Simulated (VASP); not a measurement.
# CoC (Pm-3m) in VASP: notebook, part 2 of 2

VASP 6.6.1.

### Step 3. Single point, PBE+U, collinear spin

File INCAR:

```
SYSTEM = CoC
PREC = Accurate ; ENCUT = 600
EDIFF = 1E-6 ; ISMEAR = -1
SIGMA = 0.05 ; LREAL = .FALSE.
LASPH = .TRUE. ; NELM = 200
ALGO = Normal ; ISIF = 2
LWAVE = .FALSE. ; LCHARG = .FALSE.
ISPIN = 2 ; MAGMOM = 1.83 1.83 -0.13 -0.13
LORBIT = 11 ; LMAXMIX = 4
LDAU = .TRUE. ; LDAUTYPE = 2
LDAUL = 2 -1 ; LDAUU = 4 0
LDAUJ = 0 0 ; LDAUPRINT = 1
GGA = PE ; NBANDS = 25
GGA_COMPAT = .FALSE.
```

File KPOINTS:

```
Automatic mesh
0
G
  4 4 2
  0 0 0
```

File POSCAR:

```
CoC
1.0
    2.5690000000      0.0000000000      0.0000000000
    0.0000000000      2.5690000000      0.0000000000
    0.0000000000      0.0000000000      5.1380000000
Co C
2 2
Direct
    0.0000000000      0.0000000000      0.0000000000
    0.0000000000      0.0000000000      0.5000000000
    0.5000000000      0.5000000000      0.2500000000
    0.5000000000      0.5000000000      0.7500000000
```

Potentials or basis: VASP PAW PBE potentials, release 64 (Co, C).

Started as:

```bash
$ cat potpaw_PBE.64/Co/POTCAR potpaw_PBE.64/C/POTCAR > POTCAR
$ mpirun -np 1 vasp_std > vasp.out
```

OUTCAR:

```text
SYSTEM = CoC
   PREC = Accurate
   ENCUT = 600
   EDIFF = 1E-6
   ISMEAR = -1
   LREAL = .FALSE.
   LASPH = .TRUE.
   NELM = 200
   ISIF = 2
   ISPIN = 2
   LORBIT = 11
   GGA = PE

 ion  position               nearest neighbor table
   1  0.000  0.000  0.000-   3 2.22   4 2.22   3 2.22   4 2.22   3 2.22   4 2.22   3 2.22   4 2.22
                             2 2.57   2 2.57
   2  0.000  0.000  0.500-   3 2.22   4 2.22   3 2.22   4 2.22   3 2.22   4 2.22   3 2.22   4 2.22
                             1 2.57   1 2.57
   3  0.500  0.500  0.250-   1 2.22   2 2.22   1 2.22   2 2.22   1 2.22   2 2.22   1 2.22   2 2.22

   4  0.500  0.500  0.750-   1 2.22   2 2.22   1 2.22   2 2.22   1 2.22   2 2.22   1 2.22   2 2.22

  LATTYP: Found a simple tetragonal cell.
 ALAT       =     2.5690000000
 C/A-ratio  =     2.0000000000

  Lattice vectors:

 A1 = (   2.5690000000,   0.0000000000,   0.0000000000)
 A2 = (   0.0000000000,   2.5690000000,   0.0000000000)
 A3 = (   0.0000000000,   0.0000000000,   5.1380000000)

Analysis of symmetry for initial positions (statically):
=====================================================================
 Subroutine PRICEL returns following result:

  LATTYP: Found a simple cubic cell.
 ALAT       =     2.5690000000
[... 12 lines left out ...]
 Subroutine GETGRP returns: Found 16 space group operations
 (whereof 16 operations were pure point group operations)
 out of a pool of 16 trial point group operations.

The static configuration has the point symmetry D_4h.

Analysis of symmetry for dynamics (positions and initial velocities):
=====================================================================
 Subroutine PRICEL returns following result:

  LATTYP: Found a simple cubic cell.
 ALAT       =     2.5690000000
[... 12 lines left out ...]
 Subroutine GETGRP returns: Found 16 space group operations
 (whereof 16 operations were pure point group operations)
 out of a pool of 16 trial point group operations.

The dynamic configuration has the point symmetry D_4h.

Analysis of structural, dynamic, and magnetic symmetry:
=====================================================================
 Subroutine PRICEL returns following result:

  LATTYP: Found a simple cubic cell.
 ALAT       =     2.5690000000
[... 12 lines left out ...]
 Subroutine GETGRP returns: Found 16 space group operations
 (whereof 16 operations were pure point group operations)
 out of a pool of 16 trial point group operations.

The overall configuration has the point symmetry D_4h.

 Subroutine INISYM returns: Found 16 space group operations
 (whereof 16 operations are pure point group operations),
 and found     2 'primitive' translations

----------------------------------------------------------------------------------------

                                     Primitive cell

  volume of cell :      16.9548

  direct lattice vectors                    reciprocal lattice vectors
     2.569000000  0.000000000  0.000000000     0.389256520  0.000000000  0.000000000
[... 160 lines left out ...]
spin component  2

  0.6205 -0.0000  0.0000  0.0000  0.0000
 -0.0000  0.6209  0.0000 -0.0000 -0.0000
  0.0000  0.0000  0.5563  0.0000  0.0000
  0.0000 -0.0000  0.0000  0.6209  0.0000
  0.0000 -0.0000  0.0000  0.0000  0.5563

 occupancies and eigenvectors

  o =  0.5563  v =  0.0000  0.0000  0.0000  0.0000  0.0000  0.0000 -0.0000  1.0000  0.0000 -0.0000      0.0000  0.0000  0.0000  0.0000  0.0000  0.0000  0.0000  0.0000  0.0000  0.0000
  o =  0.5563  v =  0.0000  0.0000  0.0000  0.0000  0.0000  0.0000 -0.0000 -0.0000  0.0000 -1.0000      0.0000  0.0000  0.0000  0.0000  0.0000  0.0000  0.0000  0.0000  0.0000  0.0000
  o =  0.6205  v =  0.0000  0.0000  0.0000  0.0000  0.0000  1.0000  0.0000  0.0000  0.0000  0.0000      0.0000  0.0000  0.0000  0.0000  0.0000  0.0000  0.0000  0.0000  0.0000  0.0000
  o =  0.6209  v =  0.0000  0.0000  0.0000  0.0000  0.0000  0.0000  0.3021  0.0000  0.9533  0.0000      0.0000  0.0000  0.0000  0.0000  0.0000  0.0000  0.0000  0.0000  0.0000  0.0000
  o =  0.6209  v =  0.0000  0.0000  0.0000  0.0000  0.0000  0.0000  0.9533  0.0000 -0.3021 -0.0000      0.0000  0.0000  0.0000  0.0000  0.0000  0.0000  0.0000  0.0000  0.0000  0.0000
  o =  0.8611  v =  0.0000  0.9992  0.0000  0.0402  0.0000  0.0000  0.0000  0.0000  0.0000  0.0000      0.0000  0.0000  0.0000  0.0000  0.0000  0.0000  0.0000  0.0000  0.0000  0.0000
  o =  0.8611  v =  0.0000  0.0402  0.0000 -0.9992 -0.0000  0.0000  0.0000  0.0000  0.0000  0.0000      0.0000  0.0000  0.0000  0.0000  0.0000  0.0000  0.0000  0.0000  0.0000  0.0000
  o =  0.8612  v =  1.0000  0.0000  0.0000  0.0000  0.0000  0.0000  0.0000  0.0000  0.0000  0.0000      0.0000  0.0000  0.0000  0.0000  0.0000  0.0000  0.0000  0.0000  0.0000  0.0000
  o =  0.9514  v =  0.0000 -0.0000  0.0000 -0.0000  1.0000  0.0000  0.0000  0.0000  0.0000  0.0000      0.0000  0.0000  0.0000  0.0000  0.0000  0.0000  0.0000  0.0000  0.0000  0.0000
  o =  0.9514  v =  0.0000 -0.0000  1.0000  0.0000 -0.0000  0.0000  0.0000  0.0000  0.0000  0.0000      0.0000  0.0000  0.0000  0.0000  0.0000  0.0000  0.0000  0.0000  0.0000  0.0000

 number of electron      26.0000001 magnetization       3.0752459

 Free energy of the ion-electron system (eV)
  ---------------------------------------------------
  ext. energy  EPLUGINS =         0.00000000
  ---------------------------------------------------
  free energy    TOTEN  =       -20.38583525 eV

  energy without entropy =      -20.36893670  energy(sigma->0) =      -20.37738597

 E-fermi :   9.6953     XC(G=0): -13.4454

 val. band max:        9.6301845754   @ k =   0.2500   0.2500   0.5000
 cond. band min:       9.7044909404   @ k =   0.0000   0.0000   0.0000
 fundamental gap:      0.0743063650
 Fermi energy:         9.6953061842

 spin component 1

 k-point     1 :       0.0000    0.0000    0.0000
  band No.  band energies     occupation
      1      -5.0548      1.00000
      2      -1.6957      1.00000
      3       1.3468      1.00000
      4       4.3980      1.00000
      5       4.3981      1.00000
      6       4.8060      1.00000
[... 325 lines left out ...]
     24      20.7054      0.00000
     25      30.0692      0.00000
 Fermi energy:         9.6953061842

 spin component 2

 k-point     1 :       0.0000    0.0000    0.0000
  band No.  band energies     occupation
      1      -4.9860      1.00000
      2      -1.6301      1.00000
      3       1.8270      1.00000
      4       7.2755      1.00000
      5       7.2761      1.00000
      6       7.5527      1.00000
[... 325 lines left out ...]
     24      21.0697      0.00000
     25      30.7214      0.00000

------------------------ aborting loop because EDIFF is reached ----------------------------------------

  FORCE on cell =-STRESS in cart. coord.  units (eV):
  Direction    XX          YY          ZZ          XY          YZ          ZX
  --------------------------------------------------------------------------------------
  -------------------------------------------------------------------------------------
  Total       -4.8371205     -4.8371205     -4.8378562      0.0000000      0.0000000      0.0000000
  in kB     -228.5468197   -228.5468197   -228.5815793      0.0000000      0.0000000      0.0000000
  external PRESSURE =    -228.5584062 kB  Pullay stress =       0.0000000 kB

 VOLUME and BASIS-vectors are now :
 -----------------------------------------------------------------------------
  energy-cutoff  :      600.00
  volume of cell :       33.91
      direct lattice vectors                 reciprocal lattice vectors
     2.569000000  0.000000000  0.000000000     0.389256520  0.000000000  0.000000000
     0.000000000  2.569000000  0.000000000     0.000000000  0.389256520  0.000000000
     0.000000000  0.000000000  5.138000000     0.000000000  0.000000000  0.194628260

 POSITION                                       TOTAL-FORCE (eV/Angst)
 -----------------------------------------------------------------------------------
      0.00000      0.00000      0.00000         0.000000     -0.000000      0.000000
      0.00000      0.00000      2.56900         0.000000      0.000000     -0.000000
      1.28450      1.28450      1.28450         0.000000      0.000000      0.000000
      1.28450      1.28450      3.85350         0.000000      0.000000      0.000000
 -----------------------------------------------------------------------------------
    total drift:                                0.000000     -0.000000      0.000000

  FREE ENERGIE OF THE ION-ELECTRON SYSTEM (eV)
  ---------------------------------------------------
  free  energy   TOTEN  =       -20.3858352464 eV

  energy  without entropy=      -20.3689366975  energy(sigma->0) =      -20.37738597

 total charge

# of ion       s       p       d       tot
------------------------------------------
    1        0.382   0.538   7.427   8.348
    2        0.382   0.538   7.427   8.348
    3        0.920   1.254   0.000   2.174
    4        0.920   1.254   0.000   2.174
--------------------------------------------------
tot          2.603   3.585  14.855  21.043

 magnetization (x)

# of ion       s       p       d       tot
------------------------------------------
    1       -0.001   0.009   1.513   1.522
    2       -0.001   0.009   1.513   1.522
    3        0.047  -0.001   0.000   0.046
    4        0.047  -0.001   0.000   0.046
--------------------------------------------------
tot          0.092   0.017   3.026   3.135
```

Run time: 22 s. Hardware: 1 thread of Intel Xeon 8481C, shared host; peak memory 0.18 GiB.

Results:

```
Free energy                                           : -20.3858 eV
Pressure                                              : -22.9 GPa
Net moment                                            : 3.08 μB per cell
Site moments                                          : Co +1.52; C +0.05 μB
Valence electrons inside the program's atomic spheres : Co 8.35; C 2.17
```

Levels at points of the mesh, in eV from the Fermi level:
Spin up:
| k point | band 12 | band 13 | band 14 | band 15 | band 16 | band 17 |
| --- | --- | --- | --- | --- | --- | --- |
| (0.00, 0.00, 0.00) | -2.30 | -1.66 | 1.28 | 1.28 | 1.28 | 4.09 |
| (0.50, 0.00, 0.00) | -2.30 | -2.26 | -1.66 | -0.70 | 3.29 | 4.09 |
| (0.50, 0.50, 0.00) | -2.22 | -2.22 | -0.70 | 2.31 | 2.31 | 2.31 |
| (0.00, 0.00, 0.50) | -2.35 | -1.22 | -1.22 | 2.74 | 2.74 | 2.74 |
| (0.50, 0.00, 0.50) | -2.71 | -1.83 | -1.83 | 1.26 | 1.26 | 3.73 |
| (0.50, 0.50, 0.50) | -2.24 | -0.55 | -0.55 | -0.55 | -0.55 | 2.59 |
Spin down:
```tsv
k point	band 9	band 10	band 11	band 12	band 13	band 14
(0.00, 0.00, 0.00)	0.01	0.01	0.01	0.13	1.38	1.38
(0.50, 0.00, 0.00)	-1.85	-0.80	-0.80	0.13	1.21	1.29
(0.50, 0.50, 0.00)	-0.80	-0.80	1.21	1.26	1.26	1.29
(0.00, 0.00, 0.50)	-1.41	-1.41	0.07	0.07	0.65	0.65
(0.50, 0.00, 0.50)	-1.51	-1.51	-0.36	-0.36	1.26	1.26
(0.50, 0.50, 0.50)	-0.61	-0.61	0.95	0.95	0.95	0.95
```

Eigenvalues of the final occupation matrices:
| site | spin | trace | eigenvalues |
| --- | --- | --- | --- |
| site 1 d | 1 | 4.49 | 0.86 0.86 0.86 0.95 0.95 |
| site 1 d | 2 | 2.97 | 0.56 0.56 0.62 0.62 0.62 |
| site 2 d | 1 | 4.49 | 0.86 0.86 0.86 0.95 0.95 |
| site 2 d | 2 | 2.97 | 0.56 0.56 0.62 0.62 0.62 |

Caveat: the k points lie up to 0.61 Å⁻¹ apart; the U is typed as a test and isn't derived for this compound.
